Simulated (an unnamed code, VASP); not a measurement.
Two plane-wave programs on PbI2

Contents of POSCAR:

```
PbI2
1.0
    4.5640816926      0.0000000000      0.0000000000
   -2.2820408463      3.9526106907      0.0000000000
    0.0000000000      0.0000000000      7.0475121411
Pb I
1 2
Direct
    0.0000000000      0.0000000000      0.0000000000
    0.3333333333      0.6666666667      0.2667068022
    0.6666666667      0.3333333333      0.7332931978
```

Contents of INCAR.step1:

```
ALGO     = Normal         # electronic algorithm
EDIFF    = 1E-5           # SCF threshold, eV
ENCUT    = 400            # plane-wave cutoff, eV
GGA      = PE             # functional
GGA_COMPAT= F            
ISIF     = 2              # what is computed and relaxed
ISMEAR   = 0              # smearing method
LASPH    = T              # aspherical terms in the spheres
LCHARG   = F              # write CHGCAR
LREAL    = F              # projectors in reciprocal space
LWAVE    = T              # write WAVECAR
NBANDS   = 21             # bands
NELM     = 120            # most SCF steps
PREC     = Accurate       # precision mode
SIGMA    = 0.01           # smearing width, eV
```

The input INCAR.step2:

```
ALGO     = Normal         # electronic algorithm
EDIFF    = 1E-6           # SCF threshold, eV
ENCUT    = 400            # plane-wave cutoff, eV
GGA      = PE             # functional
GGA_COMPAT= F            
HFSCREEN = 0.2079         # screening, 1/A
ISIF     = 2              # what is computed and relaxed
ISMEAR   = 0              # smearing method
ISTART   = 1            
LASPH    = T              # aspherical terms in the spheres
LCHARG   = F              # write CHGCAR
LHFCALC  = T              # exact exchange
LREAL    = F              # projectors in reciprocal space
LWAVE    = F              # write WAVECAR
NBANDS   = 21             # bands
NELM     = 120            # most SCF steps
PREC     = Accurate       # precision mode
PRECFOCK = Normal       
SIGMA    = 0.01           # smearing width, eV
```

KPOINTS

```
k-points
0
Gamma
  6 6 2
```

Input for the unnamed code:

```yaml
crystal:
  lattice:
    - [4.5640816926, 0.0, 0.0]
    - [-2.2820408463, 3.9526106907, 0.0]
    - [0.0, 0.0, 7.0475121411]
  atoms:
    - { symbol: Pb, position: [0.0, 0.0, 0.0] }
    - { symbol: I, position: [0.3333333333, 0.6666666667, 0.2667068022] }
    - { symbol: I, position: [0.6666666667, 0.3333333333, 0.7332931978] }
kpoints:
  mp_grid: { grid: [6, 6, 2] }
hamiltonian:
  xc: hse06
scf:
  occupations: { method: fixed }
  n_extra_bands: 4
output:
  forces: true
  stress: true
  eigenvalues: true
```

Alike in both runs: task single point; functional HSE06; k mesh 6 × 6 × 2; no spin polarisation.

```csv
,VASP,unnamed code
version,VASP 6.6.1,unnamed code
potentials or method,"VASP PAW PBE potentials, release 64 (Pb_d, I)","plane waves, PAW"
plane-wave cutoff (eV),400,420
occupations,"gaussian, width 0.01 eV",fixed
valence electrons in the cell,28,48
```

|  | VASP | unnamed code | unnamed code less VASP |
| --- | --- | --- | --- |
| gap on the k mesh at the Fermi level (eV) | 2.93 | 2.93 | +0.003 |
| pressure (GPa) | 0.7 | 0.7 | +0.05 |
| traceless stress, the component that is largest in VASP (GPa) | -0.10 | -0.09 | +0.006 |
| rms of the force components (eV/Å) | 0.036 | 0.035 | -0.0016 |

Atom by atom the forces differ by 0.002 eV/Å (rms over components). VASP's potentials hold 28 valence electrons a cell and the unnamed code's 48, so a difference there can come from the potentials and not from the codes. The unnamed code's warnings: stress exchange threshold loose, stress scf threshold loose.

The k mesh is coarse, so the values compare programs but aren't converged. Neither program's run includes spin-orbit coupling.

Cost of the runs:

|  | unnamed code | VASP |
| --- | --- | --- |
| wall time | 52 s | not given |
| run on | 4 threads | 1 core |
| processor | Arm Neoverse N1 | Intel Xeon Platinum 8488C (Sapphire Rapids) |
| launch command | `dft run input.yaml --threads 4 --pin off --max-ram 3686MiB --backend cpu --events-out ev --progress --plain --runs-dir out` | `mpirun -np 1 vasp_std > vasp.out` |

Each time is that of a single run on a shared host, so it is rough. A run may also have computed things that aren't shown. The unnamed code was a development build. These times show the scale of the cost.
